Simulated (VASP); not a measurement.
Here is a VASP 6.6.1 calculation.

Contents of INCAR:

```
SYSTEM = Hg3Te
PREC = Accurate
ENCUT = 500
EDIFF = 1E-6
ISMEAR = 0
SIGMA = 0.1
LREAL = .FALSE.
LASPH = .TRUE.
NELM = 120
ALGO = Normal
ISIF = 2
LWAVE = .FALSE.
LCHARG = .FALSE.
GGA = PE
NBANDS = 52
GGA_COMPAT = .FALSE.
```

Contents of KPOINTS:

```
regular mesh
0
G
  6 6 8
  0 0 0
```

POSCAR

```
Hg3Te
1.0
    7.9996485728      0.0000000000      0.0000000000
   -3.9998242864      6.9278988854      0.0000000000
    0.0000000000      0.0000000000      4.2076873729
Hg Te
6 2
Direct
    0.8342802777      0.6685605554      0.2500000000
    0.1657197223      0.8342802777      0.7500000000
    0.3314394446      0.1657197223      0.2500000000
    0.1657197223      0.3314394446      0.7500000000
    0.8342802777      0.1657197223      0.2500000000
    0.6685605554      0.8342802777      0.7500000000
    0.3333333333      0.6666666667      0.2500000000
    0.6666666667      0.3333333333      0.7500000000
```

Potentials or basis: VASP PAW PBE potentials, release 64 (Hg, Te).

Launch:

```console
$ cat potpaw_PBE.64/Hg/POTCAR potpaw_PBE.64/Te/POTCAR > POTCAR
$ mpirun -np 1 vasp_std > vasp.out
```

Q: What does it give for the pressure?

A: 0.1 GPa.

Q: What does it give for the band gap on the k mesh?

A: Zero (bands 42 and 43 overlap by 3.02 eV).

Q: What does it give for the largest force?

A: 0.007 eV/Å.

Forces on the atoms (eV/Å):
```
Hg   0.000 -0.007  0.000
Hg   0.006 -0.004  0.000
Hg   0.006  0.004  0.000
Hg   0.000  0.007  0.000
Hg  -0.006  0.004  0.000
Hg  -0.006 -0.004  0.000
Te   0.000  0.000  0.000
Te   0.000  0.000  0.000
```

Caveat: spin-orbit coupling is left out, which moves the levels of the heavy elements.

The PBE single point behind this (8 atoms in its input) took 5.2 min (wall time) on one MPI rank of AMD EPYC 7R43 (Zen 3). The host was shared with other jobs.
